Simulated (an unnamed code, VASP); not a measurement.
# Br in VASP and in the unnamed code

```
Br
1.0
     5.92468    0.00000    0.00000
    -2.96234    5.13092    0.00000
     0.00000    0.00000    3.63208
Br
3
Cartesian
  0.0000 0.0000 0.0000
  0.0000 3.4206 1.8160
  2.9623 1.7103 1.8160
```

Alike in both runs: task relaxation of cell and atoms; functional r2SCAN; k mesh 3 × 3 × 6; occupations gaussian, width 0.1 eV; no spin polarisation.

|  | VASP | unnamed code |
| --- | --- | --- |
| version | VASP 6.6.1 | unnamed code |
| potentials or method | VASP PAW PBE potentials, release 64 (Br), cutoff 600 eV | scalar-relativistic, plane waves, PAW |
| valence electrons in the cell | 21 | 21 |

|  | VASP | unnamed code | unnamed code less VASP |
| --- | --- | --- | --- |
| gap on the k mesh at the Fermi level, each at its own relaxed structure (eV) | none | none | - |
| relaxed volume (Å³/atom) | 26.68 | 26.55 | -0.133 |
| relaxed length of the cell vector where the two differ most in proportion (Å) | 3.276 | 3.256 | -0.0201 |

VASP's potentials were made for PBE, not for r2SCAN. A gap of «none» marks a metal or a gap that the smearing closes.

The k mesh is coarse, so the values compare programs but aren't converged. Noted on VASP's run: the volume moved by over 15 %.
